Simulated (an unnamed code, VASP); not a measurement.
One calculation of V2O5, two programs

```
V O
1.0
     5.89950    0.00000    0.00000
    -2.94975    5.10912    0.00000
     0.00000    0.00000    4.86022
V O
2 5
Cartesian
  0.0000 3.4061 1.8502
  2.9498 1.7030 1.8502
  0.0000 3.4061 0.2631
  -1.4749 2.5546 2.3805
  1.4749 2.5546 2.3805
  2.9498 0.0000 2.3805
  2.9498 1.7030 0.2631
```

Alike in both runs: task single point; functional PBEsol; k mesh 6 × 6 × 6; occupations gaussian, width 0.02 eV; no spin polarisation.

|  | VASP | unnamed code |
| --- | --- | --- |
| version | VASP 6.6.1 | unnamed code |
| potentials or method | VASP PAW PBE potentials, release 64 (V_sv, O), cutoff 520 eV | scalar-relativistic, plane waves, PAW |
| valence electrons in the cell | 56 | 56 |

The unnamed code gave:

| Item | Value |
| --- | --- |
| gap on the k mesh at the Fermi level (eV) | 2.77 |
| least direct gap on the mesh (eV) | 2.89 |
| pressure (GPa) | -2.4 |
| traceless stress, the component that is largest in VASP (GPa) | -0.15 |
| rms of the force components (eV/Å) | 0.173 |

Task: What did VASP give for the same quantities?

Result: gap on the k mesh at the Fermi level (eV): 2.75; least direct gap on the mesh (eV): 2.87; pressure (GPa): -1.6; traceless stress, the component that is largest in VASP (GPa): 0.66; rms of the force components (eV/Å): 0.117.

VASP's potentials were made for PBE, not for PBEsol. Atom by atom the forces differ by 0.201 eV/Å (rms over components). One of these differences is far larger than is usual between the two programs; its cause wasn't traced. The functional is the same, so the differences come from potentials, cutoffs and numerics.

Cost of the runs:

|  | VASP | unnamed code |
| --- | --- | --- |
| wall time | not given | 135 s |
| run on | 1 core | 1 thread |
| processor | Intel Xeon Platinum 8488C (Sapphire Rapids) | Arm Neoverse V2 |
| launch command | `mpirun -np 1 vasp_std > vasp.out` | `dft run input.yaml --threads 1 --pin off --max-ram 2560MiB --backend cpu --events-out ev --progress --plain --runs-dir out` |

Each time is that of a single run on a host shared with other jobs, which can slow it. A time includes anything else that the run computed. The unnamed code was a development build. These times show the scale of the cost.
